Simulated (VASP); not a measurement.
# Al (Pm-3m) in VASP: single point with PBEsol

Aim: the single point of Al with PBEsol.

Program: VASP 6.6.1. These are calculated values, not measurements. Logs are shortened: lines on timing, memory, paths and dates and some standing lists are left out, and cuts for length are marked.

## Step 1: The cell of the first run

Symmetry: Pm-3m, No. 221, cubic system. Conventional cell: a = 3.969 Å, b = 3.969 Å, c = 3.969 Å, α = 90.00°, β = 90.00°, γ = 90.00°. Al (site symmetry 4/mmm) has 8 Al at 2.81 Å within 3.7 Å.

## Step 2: Single point, PBEsol

The input, INCAR:

```
PREC = Accurate ; ENCUT = 500
EDIFF = 1E-6 ; ISMEAR = 1
SIGMA = 0.1 ; LREAL = F
LASPH = T ; NELM = 120
ALGO = Normal ; ISIF = 2
LWAVE = F ; LCHARG = F
GGA = PS ; NBANDS = 12
GGA_COMPAT = F
```

The input, KPOINTS:

```
regular mesh
0
Gamma
  6 6 6
```

The input, POSCAR:

```
Al
1.0
    3.9687718300      0.0000000000      0.0000000000
    0.0000000000      3.9687718300      0.0000000000
    0.0000000000      0.0000000000      3.9687718300
Al
3
Direct
    0.0000000000      0.5000000000      0.5000000000
    0.5000000000      0.0000000000      0.5000000000
    0.5000000000      0.5000000000      0.0000000000
```

Potentials or basis: VASP PAW PBE potentials, release 64 (Al).

On the command line:

```
$ cat potpaw_PBE.64/Al/POTCAR > POTCAR
$ mpirun -np 1 vasp_std > vasp.out
```

OUTCAR:

```text
PREC = Accurate
   ENCUT = 500
   EDIFF = 1E-6
   ISMEAR = 1
   LREAL = F
   LASPH = T
   NELM = 120
   ISIF = 2
   GGA = PS

 ion  position               nearest neighbor table
   1  0.000  0.500  0.500-   2 2.81   3 2.81   3 2.81   2 2.81   2 2.81   3 2.81   3 2.81   2 2.81

   2  0.500  0.000  0.500-   1 2.81   3 2.81   3 2.81   1 2.81   3 2.81   3 2.81   1 2.81   1 2.81

   3  0.500  0.500  0.000-   1 2.81   2 2.81   1 2.81   2 2.81   2 2.81   2 2.81   1 2.81   1 2.81

  LATTYP: Found a simple cubic cell.
 ALAT       =     3.9687718300

  Lattice vectors:

 A1 = (   3.9687718300,   0.0000000000,   0.0000000000)
 A2 = (   0.0000000000,   3.9687718300,   0.0000000000)
 A3 = (   0.0000000000,   0.0000000000,   3.9687718300)

Analysis of symmetry for initial positions (statically):
=====================================================================
 Subroutine PRICEL returns:
 Original cell was already a primitive cell.

 Routine SETGRP: Setting up the symmetry group for a
 simple cubic supercell.

 Subroutine GETGRP returns: Found 48 space group operations
 (whereof 48 operations were pure point group operations)
 out of a pool of 48 trial point group operations.

The static configuration has the point symmetry O_h .

Analysis of symmetry for dynamics (positions and initial velocities):
=====================================================================
 Subroutine PRICEL returns:
 Original cell was already a primitive cell.

 Routine SETGRP: Setting up the symmetry group for a
 simple cubic supercell.

 Subroutine GETGRP returns: Found 48 space group operations
 (whereof 48 operations were pure point group operations)
 out of a pool of 48 trial point group operations.

The dynamic configuration has the point symmetry O_h .

 Subroutine INISYM returns: Found 48 space group operations
 (whereof 48 operations are pure point group operations),
 and found     1 'primitive' translations

----------------------------------------------------------------------------------------

                                     Primitive cell

  volume of cell :      62.5127

  direct lattice vectors                    reciprocal lattice vectors
     3.968771830  0.000000000  0.000000000     0.251967118  0.000000000  0.000000000
     0.000000000  3.968771830  0.000000000     0.000000000  0.251967118  0.000000000
     0.000000000  0.000000000  3.968771830     0.000000000  0.000000000  0.251967118

  length of vectors
     3.968771830  3.968771830  3.968771830     0.251967118  0.251967118  0.251967118

  position of ions in fractional coordinates (direct lattice)
     0.000000000  0.500000000  0.500000000
     0.500000000  0.000000000  0.500000000
     0.500000000  0.500000000  0.000000000

  ion indices of the primitive-cell ions
   primitive index   ion index
                 1           1
                 2           2
                 3           3

----------------------------------------------------------------------------------------

 KPOINTS: regular mesh

Automatic generation of k-mesh.
 Grid dimensions read from file:
 generate k-points for:    6    6    6

 Generating k-lattice:

  Cartesian coordinates                     Fractional coordinates (reciprocal lattice)
     0.041994520  0.000000000  0.000000000     0.166666667  0.000000000  0.000000000
     0.000000000  0.041994520  0.000000000     0.000000000  0.166666667  0.000000000
     0.000000000  0.000000000  0.041994520     0.000000000  0.000000000  0.166666667

  Length of vectors
     0.041994520  0.041994520  0.041994520

  Shift w.r.t. Gamma in fractional coordinates (k-lattice)
     0.000000000  0.000000000  0.000000000

 Subroutine IBZKPT returns following result:
 ===========================================

 Found     20 irreducible k-points:

 Following reciprocal coordinates:
            Coordinates               Weight
  0.000000  0.000000  0.000000      1.000000
  0.166667  0.000000  0.000000      6.000000
  0.333333  0.000000  0.000000      6.000000
  0.500000  0.000000  0.000000      3.000000
  0.166667  0.166667  0.000000     12.000000
  0.333333  0.166667  0.000000     24.000000
[... 12 lines left out ...]
  0.500000  0.500000  0.333333      6.000000
  0.500000  0.500000  0.500000      1.000000
   k-points           NKPTS =     20   k-points in BZ     NKDIM =     20   number of bands    NBANDS=     12
   number of dos      NEDOS =    301   number of ions     NIONS =      3
   total plane-waves  NPLWV =  27000
   dimension x,y,z NGX =    30 NGY =   30 NGZ =   30
   dimension x,y,z NGXF=    60 NGYF=   60 NGZF=   60
   ions per type =               3
   NGX,Y,Z   is equivalent  to a cutoff of  12.57, 12.57, 12.57 a.u.
   NGXF,Y,Z  is equivalent  to a cutoff of  25.13, 25.13, 25.13 a.u.
 SYSTEM =  unknown system
   PREC   = accura    normal or accurate (medium, high low for compatibility)
   ISTART =      0    job   : 0-new  1-cont  2-samecut
   ICHARG =      2    charge: 1-file 2-atom 10-const
   ISPIN  =      1    spin polarized calculation?
   LNONCOLLINEAR =      F non collinear calculations
   LSORBIT =      F    spin-orbit coupling
   LASPH  =      T    aspherical Exc in radial PAW
   ENCUT  =  500.0 eV  36.75 Ry    6.06 a.u.   7.24  7.24  7.24*2*pi/ulx,y,z
   NELM   =    120;   NELMIN=  2; NELMDL= -5     # of ELM steps
   EDIFF  = 0.1E-05   stopping-criterion for ELM
   LREAL  =      F    real-space projection
   EDIFFG = 0.1E-04   stopping-criterion for IOM
   NSW    =      0    number of steps for IOM
   IBRION =     -1    ionic relax: 0-MD 1-quasi-New 2-CG
   NFREE  =      0    steps in history (QN), initial steepest desc. (CG)
   ISIF   =      2    stress and relaxation
   ISYM   =      2    0-nonsym 1-usesym 2-fastsym
   POTIM  = 0.5000    time-step for ionic-motion
   TEBEG  =    0.0;   TEEND  =   0.0 temperature during run
   PSTRESS=    0.0 pullay stress
   NELECT =       9.0000    total number of electrons
   NUPDOWN=      -1.0000    fix difference up-down
   EMIN   =  10.00;   EMAX   =-10.00  energy-range for DOS
   EFERMI =   0.00;   METHOD = LEGACY
   ISMEAR =     1;   SIGMA  =   0.10  broadening in eV -4-tet -1-fermi 0-gaus
   EFERMI_NEDOS =   21; number of points for ismear=-14 and -15
   IALGO  =     38    algorithm
   IMIX   =      4    mixing-type and parameters
     AMIX     =   0.40;   BMIX     =  1.00
     AMIX_MAG =   1.60;   BMIX_MAG =  1.00
  volume/ion in A,a.u.               =      20.84       140.62
  Fermi-wavevector in a.u.,A,eV,Ry     =   0.858024  1.621431 10.016684  0.736206
  Thomas-Fermi vector in A             =   1.975166
   LORBIT       =      0    0 simple, 1 ext, 2 COOP (PROOUT), +10 PAW based schemes
   GGA     = PS    functional components
   LHFCALC =     F    Hartree Fock is set to
   AEXX    =    0.0000 exact exchange contribution
   IVDW    =     0    specifies the selected vdW correction
   LEPSILON=     F    determine dielectric tensor
   LRPA    =     F    only Hartree local field effects (RPA)
 non-spin polarized calculation
 Methfessel and Paxton  Order N= 1 SIGMA  =   0.10
  energy-cutoff  :      500.00
  volume of cell :       62.51
 maximum number of plane-waves:      1622
 NGX is ok and might be reduce to    30
   NGX = 15   NGY = 15   NGZ = 15

 number of electron       9.0000000 magnetization

 Free energy of the ion-electron system (eV)
  ---------------------------------------------------
  ext. energy  EPLUGINS =         0.00000000
  ---------------------------------------------------
  free energy    TOTEN  =       -11.53397651 eV

  energy without entropy =      -11.53179739  energy(sigma->0) =      -11.53325013

 E-fermi :   5.2728     XC(G=0):  -9.2915

 val. band max:        5.2568361816   @ k =   0.5000   0.1667   0.0000
 cond. band min:       5.3420902530   @ k =   0.5000   0.5000   0.1667
 fundamental gap:      0.0852540714
 Fermi energy:         5.2728330535

 k-point     1 :       0.0000    0.0000    0.0000
  band No.  band energies     occupation
      1      -4.3091      2.00000
      2       4.1917      2.00000
      3       4.1917      2.00000
      4       4.1917      2.00000
      5       5.3541      0.01348
      6       5.3541      0.01348
      7       6.9377     -0.00000
      8      12.3764      0.00000
      9      12.3764      0.00000
     10      12.3764      0.00000
     11      12.6559      0.00000
     12      12.6559      0.00000

 k-point     2 :       0.1667    0.0000    0.0000
  band No.  band energies     occupation
      1      -4.0643      2.00000
      2       2.1634      2.00000
      3       4.4059      2.00000
      4       4.4059      2.00000
      5       5.6080     -0.00002
      6       6.4367     -0.00000
      7       8.5392      0.00000
      8      10.3283      0.00000
      9      10.3283      0.00000
     10      11.1488      0.00000
     11      12.8592      0.00000
     12      13.3689      0.00000

 k-point     3 :       0.3333    0.0000    0.0000
  band No.  band energies     occupation
      1      -3.3629      2.00000
      2       0.0362      2.00000
      3       5.0054      2.00103
      4       5.0054      2.00103
      5       6.3625     -0.00000
      6       7.0638     -0.00000
      7       8.3802      0.00000
      8       8.3802      0.00000
      9       9.2442      0.00000
     10      11.4274      0.00000
     11      12.0764      0.00000
     12      13.3890      0.00000

 k-point     4 :       0.5000    0.0000    0.0000
  band No.  band energies     occupation
      1      -2.6502      2.00000
      2      -1.1612      2.00000
      3       5.5512     -0.00059
      4       5.5512     -0.00059
      5       7.3745      0.00000
      6       7.3745      0.00000
      7       7.4556      0.00000
      8       7.5843      0.00000
      9       7.6017      0.00000
     10      10.6878      0.00000
     11      13.7810      0.00000
     12      14.5069      0.00000

 k-point     5 :       0.1667    0.1667    0.0000
  band No.  band energies     occupation
      1      -3.8195      2.00000
      2       2.2482      2.00000
      3       2.5541      2.00000
      4       4.6206      2.00000
      5       6.2067     -0.00000
      6       8.1337      0.00000
      7       8.4775      0.00000
      8       9.1115      0.00000
      9      10.1896      0.00000
     10      11.0617      0.00000
     11      11.8363      0.00000
     12      12.5450      0.00000
[... 168 lines left out ...]
      1      -1.4610      2.00000
      2       1.6991      2.00000
      3       1.6991      2.00000
      4       2.0710      2.00000
      5       4.8916      2.00000
      6       4.8916      2.00000
      7       5.7605     -0.00000
      8       9.4391      0.00000
      9      13.1648      0.00000
     10      13.1648      0.00000
     11      14.3806      0.00000
     12      14.9720      0.00000

 k-point    18 :       0.5000    0.3333    0.3333
  band No.  band energies     occupation
      1      -0.7095      2.00000
      2       0.5799      2.00000
      3       2.4516      2.00000
      4       2.5179      2.00000
      5       3.6727      2.00000
      6       4.3652      2.00000
      7       5.6396     -0.00000
      8       8.5742      0.00000
      9      13.9979      0.00000
     10      14.1589      0.00000
     11      14.5957      0.00000
     12      16.2015      0.00000

 k-point    19 :       0.5000    0.5000    0.3333
  band No.  band energies     occupation
      1       0.1015      2.00000
      2       1.1969      2.00000
      3       1.1969      2.00000
      4       2.8800      2.00000
      5       3.2463      2.00000
      6       4.4135      2.00000
      7       4.4135      2.00000
      8       7.7386      0.00000
      9      14.8592      0.00000
     10      15.5282      0.00000
     11      15.5282      0.00000
     12      16.6780      0.00000

 k-point    20 :       0.5000    0.5000    0.5000
  band No.  band energies     occupation
      1       0.9279      2.00000
      2       1.9473      2.00000
      3       1.9473      2.00000
      4       1.9473      2.00000
      5       3.1934      2.00000
      6       3.1934      2.00000
      7       3.1934      2.00000
      8       6.9292     -0.00000
      9      17.6717      0.00000
     10      17.6724      0.00000
     11      17.9164      0.00000
     12      17.9164      0.00000

------------------------ aborting loop because EDIFF is reached ----------------------------------------

  FORCE on cell =-STRESS in cart. coord.  units (eV):
  Direction    XX          YY          ZZ          XY          YZ          ZX
  --------------------------------------------------------------------------------------
  -------------------------------------------------------------------------------------
  Total       -1.5042863     -1.5042863     -1.5042863      0.0000000      0.0000000     -0.0000000
  in kB      -38.5542874    -38.5542874    -38.5542874      0.0000000      0.0000000     -0.0000000
  external PRESSURE =     -38.5542874 kB  Pullay stress =       0.0000000 kB

 VOLUME and BASIS-vectors are now :
 -----------------------------------------------------------------------------
  energy-cutoff  :      500.00
  volume of cell :       62.51
      direct lattice vectors                 reciprocal lattice vectors
     3.968771830  0.000000000  0.000000000     0.251967118  0.000000000  0.000000000
     0.000000000  3.968771830  0.000000000     0.000000000  0.251967118  0.000000000
     0.000000000  0.000000000  3.968771830     0.000000000  0.000000000  0.251967118

 POSITION                                       TOTAL-FORCE (eV/Angst)
 -----------------------------------------------------------------------------------
      0.00000      1.98439      1.98439         0.000000      0.000000      0.000000
      1.98439      0.00000      1.98439         0.000000      0.000000      0.000000
      1.98439      1.98439      0.00000         0.000000      0.000000      0.000000
 -----------------------------------------------------------------------------------
    total drift:                               -0.000000      0.000000     -0.000000

  FREE ENERGIE OF THE ION-ELECTRON SYSTEM (eV)
  ---------------------------------------------------
  free  energy   TOTEN  =       -11.5339765061 eV

  energy  without entropy=      -11.5317973925  energy(sigma->0) =      -11.53325013
```

It took 10 s on 1 thread of Intel Xeon Platinum 8259CL at 2.50GHz (Skylake/Cascade Lake), shared host; peak memory 0.16 GiB.

What came out:

```yaml
Free_energy: -11.5340 eV
Pressure: -3.9 GPa
```

Caveat: the PAW data sets were made with another functional, which shifts forces and pressure a little.
